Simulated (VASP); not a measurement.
Input of a VASP 6.6.1 run:

File INCAR:

```
  ALGO = Normal
  EDIFF = 1E-7
  ENCUT = 520
  GGA = PE
  ISIF = 2
  ISMEAR = -1
  IVDW = 12
  LASPH = T
  LCHARG = T
  LELF = T
  LREAL = Auto
  LVHAR = T
  LWAVE = F
  NBANDS = 163
  NELM = 100
  PREC = Accurate
  SIGMA = 0.05
```

Contents of KPOINTS:

```
k-points
0
Gamma
  2 2 2
```

POSCAR

```
C
1.0
    7.1400000000      0.0000000000      0.0000000000
    0.0000000000      7.1400000000      0.0000000000
    0.0000000000      0.0000000000      7.1400000000
C
63
Direct
    0.4997943978     -0.0037373950      0.0045152661
    0.6244892157      0.1206647059      0.1263322129
    0.7467600840      0.2336862745     -0.0023697479
    0.8668767507      0.3731226891      0.1170078431
    0.7508522409     -0.0018913165      0.2516647059
    0.8752107843      0.1250543417      0.3750607843
    0.0012292717     -0.0015518207      0.0003236695
    0.1240648459      0.1246761905      0.1255128852
    0.2494953782      0.2505473389      0.0027457983
    0.3739383754      0.3752838936      0.1247721289
    0.4865824930      0.5066200280      0.0041072829
    0.6227784314      0.6210631653      0.1202878151
    0.7489928571      0.7479766106     -0.0016382353
    0.8745120448      0.8733137255      0.1242673669
    0.2498613445      0.0003093838      0.2514670868
    0.3757523810      0.1264189076      0.3772359944
    0.5000124650      0.2496675070      0.2505445378
    0.6240521008      0.3742344538      0.3749008403
    0.7469336134      0.4976619048      0.2463995798
    0.8734775910      0.6239978992      0.3719228291
    0.5013007003      0.0044768908      0.5046161064
    0.6321560224      0.1298084034      0.6336344538
    0.7511824930      0.2511067227      0.5010651261
    0.8746217087      0.3761774510      0.6247704482
    0.7529728291     -0.0028936975      0.7495693277
    0.8749722689      0.1214007003      0.8742648459
   -0.0030796919      0.4982350140     -0.0029180672
    0.1226565826      0.6240428571      0.1234172269
    0.2479873950      0.7507729692      0.0000752101
    0.3737100840      0.8733063025      0.1264109244
   -0.0024689076      0.2490784314      0.2479742297
    0.1239226891      0.3760712885      0.3737018207
    0.2478519608      0.5013843137      0.2505803922
    0.3744103641      0.6260984594      0.3748494398
    0.4986000000      0.7501549020      0.2507495798
    0.6253616246      0.8761275910      0.3761568627
    0.0016637255      0.0009703081      0.5002102241
    0.1274738095      0.1270610644      0.6262438375
    0.2525096639      0.2515775910      0.5026100840
    0.3774312325      0.3823054622      0.6284145658
    0.4999568627      0.5008948179      0.5002310924
    0.6254270308      0.6252322129      0.6241068627
    0.7506455182      0.7512098039      0.4971955182
    0.8764802521      0.8744729692      0.6234794118
    0.2558211485      0.0055558824      0.7515833333
    0.3839473389      0.1306703081      0.8845415966
    0.5285746499      0.2604051821      0.7865128852
    0.7596693277      0.5121605042      0.7356362745
    0.8732121849      0.6237932773      0.8723156863
   -0.0007523810      0.7493728291      0.2488773109
    0.1249773109      0.8753710084      0.3749598039
    0.0008134454      0.5016340336      0.4970542017
    0.1248522409      0.6267851541      0.6235858543
    0.2508696078      0.7522796919      0.5004065826
    0.3770474790      0.8780537815      0.6266948179
   -0.0000277311      0.2502043417      0.7503920168
    0.1244217087      0.3743457983      0.8744403361
    0.2490733894      0.5012721289      0.7492623249
    0.3736485994      0.6245457983      0.8741558824
    0.5003722689      0.7502047619      0.7501735294
    0.6249175070      0.8734170868      0.8751621849
    0.0025648459      0.7525417367      0.7480789916
    0.1276138655      0.8775127451      0.8749040616
```

Potentials or basis: VASP PAW PBE potentials, release 64 (C).

Command:

```console
$ cat potpaw_PBE.64/C/POTCAR > POTCAR
$ mpirun -np 1 vasp_std > vasp.out
```

Estimate the dispersion energy per atom.

-0.189 eV.

Predict the largest force.

3.971 eV/Å.

What does it give for the pressure?

-4.7 GPa.

Forces in eV/Å, atoms in the order of the input:
```
C    0.016  0.036 -0.085
C    0.001  0.164 -0.115
C    0.563 -0.021  0.437
C    0.096  0.022  0.081
C    0.002  0.019  0.005
C   -0.022  0.024  0.051
C    0.024  0.004  0.025
C    0.055  0.021 -0.003
C    0.039  0.025 -0.078
C    0.165  0.020 -0.101
C   -0.014  0.671  0.451
C    0.002  0.149  0.121
C    0.017  0.053  0.042
C    0.012  0.042  0.018
C    0.016  0.014  0.013
C    0.029 -0.004  0.014
C    0.029  0.037 -0.025
C    0.032  0.031  0.041
C    0.034  0.024  0.055
C    0.032  0.011  0.038
C    0.011 -0.065 -0.050
C   -0.281  0.131  0.277
C   -0.010  0.009  0.015
C   -0.035 -0.001  0.067
C    0.017 -0.036  0.026
C    0.001  0.086  0.031
C    0.032  0.014  0.025
C    0.025  0.006  0.027
C   -0.027  0.068  0.041
C    0.039  0.056  0.008
C    0.104  0.000  0.101
C    0.136 -0.027  0.147
C    0.016  0.010  0.025
C    0.045 -0.059  0.082
C    0.027  0.090  0.104
C   -0.035  0.073  0.042
C   -0.012  0.001  0.007
C   -0.018 -0.028  0.010
C    0.089 -0.032  0.098
C    0.723 -0.425  0.768
C    0.065  0.035  0.028
C    0.008  0.056  0.023
C    0.030  0.046  0.005
C    0.008  0.043  0.040
C   -0.172 -0.150  0.027
C   -0.203 -0.217 -0.302
C   -1.985 -1.456 -3.116
C    0.071  0.234  0.045
C    0.032  0.063  0.048
C    0.010  0.007  0.015
C    0.005 -0.004  0.013
C    0.012  0.008  0.053
C    0.082 -0.065  0.068
C   -0.005 -0.020  0.008
C   -0.033 -0.031 -0.019
C   -0.007  0.024  0.018
C    0.033  0.039  0.023
C    0.019  0.043  0.074
C    0.061  0.085  0.067
C   -0.002  0.036 -0.001
C    0.024  0.033  0.009
C    0.021  0.000  0.036
C   -0.049 -0.019  0.001
```

Caveat: the k points lie up to 0.44 Å⁻¹ apart.

Time and hardware: the PBE+D3(BJ) single point behind this (63 atoms in its input) took 39 min of wall time on one MPI rank of Intel Xeon 8259CL. The host was shared with other jobs, which can slow a run.
